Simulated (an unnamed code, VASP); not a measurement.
## Two plane-wave programs on Lu3AlAs4

The input POSCAR:

```
Lu3AlAs4
1.0
    5.7310787836      0.0000000000      0.0000000000
    0.0000000000      5.7310787836      0.0000000000
    0.0000000000      0.0000000000      5.7310787836
Al As Lu
1 4 3
Direct
    0.0000000000      0.0000000000      0.0000000000
    0.5000000000      0.5000000000      0.5000000000
    0.0000000000      0.0000000000      0.5000000000
    0.0000000000      0.5000000000      0.0000000000
    0.5000000000      0.0000000000      0.0000000000
    0.5000000000      0.5000000000      0.0000000000
    0.5000000000      0.0000000000      0.5000000000
    0.0000000000      0.5000000000      0.5000000000
```

Contents of INCAR.step1:

```
  ALGO = Normal
  EDIFF = 1E-4
  ENCUT = 520
  GGA = PE
  ISMEAR = -1
  LASPH = T
  LCHARG = F
  LREAL = F
  LWAVE = T
  NBANDS = 59
  NELM = 80
  PREC = Accurate
  SIGMA = 0.02
```

The input INCAR.step2:

```
  ALGO = Normal
  EDIFF = 1E-6
  ENCUT = 520
  ISIF = 2
  ISMEAR = -1
  ISTART = 1
  LASPH = T
  LCHARG = T
  LELF = T
  LMIXTAU = T
  LREAL = F
  LVHAR = T
  LWAVE = F
  METAGGA = R2SCAN
  NBANDS = 59
  NELM = 80
  PREC = Accurate
  SIGMA = 0.02
```

File KPOINTS:

```
k-points
0
Gamma
  4 4 4
```

Input for the unnamed code:

```yaml
crystal:
  lattice:
    - [5.7310787836, 0.0, 0.0]
    - [0.0, 5.7310787836, 0.0]
    - [0.0, 0.0, 5.7310787836]
  atoms:
    - { symbol: Al, position: [0.0, 0.0, 0.0] }
    - { symbol: As, position: [0.5, 0.5, 0.5] }
    - { symbol: Lu, position: [0.5, 0.5, 0.0] }
    - { symbol: As, position: [0.0, 0.0, 0.5] }
    - { symbol: Lu, position: [0.5, 0.0, 0.5] }
    - { symbol: As, position: [0.0, 0.5, 0.0] }
    - { symbol: Lu, position: [0.0, 0.5, 0.5] }
    - { symbol: As, position: [0.5, 0.0, 0.0] }
kpoints:
  mp_grid: { grid: [4, 4, 4] }
hamiltonian:
  xc: r2scan
scf:
  occupations: { method: fermi_dirac, width: 0.02 }
  n_extra_bands: 6
output:
  forces: true
  stress: true
  eigenvalues: true
```

Alike in both runs: task single point; functional r2SCAN; k mesh 4 × 4 × 4; occupations fermi-dirac, width 0.02 eV; no spin polarisation.

|  | VASP | unnamed code |
| --- | --- | --- |
| version | VASP 6.6.1 | unnamed code |
| potentials or method | VASP PAW PBE potentials, release 64 (Al, As, Lu) | plane waves, PAW |
| plane-wave cutoff (eV) | 520 | 500 |
| valence electrons in the cell | 98 | 138 |

```csv
,VASP,unnamed code,unnamed code less VASP
pressure (GPa),-4.0,-4.3,-0.36
```

VASP's potentials were made for PBE, not for r2SCAN. VASP's potentials hold 98 valence electrons a cell and the unnamed code's 138, so a difference there can come from the potentials and not from the codes.

Neither program's run includes spin-orbit coupling.

Run times:

|  | unnamed code | VASP |
| --- | --- | --- |
| wall time | 16 s | not given |
| run on | 2 threads | 1 core |
| processor | Arm Neoverse V1 | AMD EPYC 7R43 (Zen 3) |
| launch command | `dft run input.yaml --threads 2 --pin off --max-ram 3686MiB --backend cpu --events-out ev --progress --plain --runs-dir out` | `mpirun -np 1 vasp_std > vasp.out` |

Each time is that of a single run on a shared host, so it is rough. A run may also have computed things that aren't shown. The unnamed code was a development build.
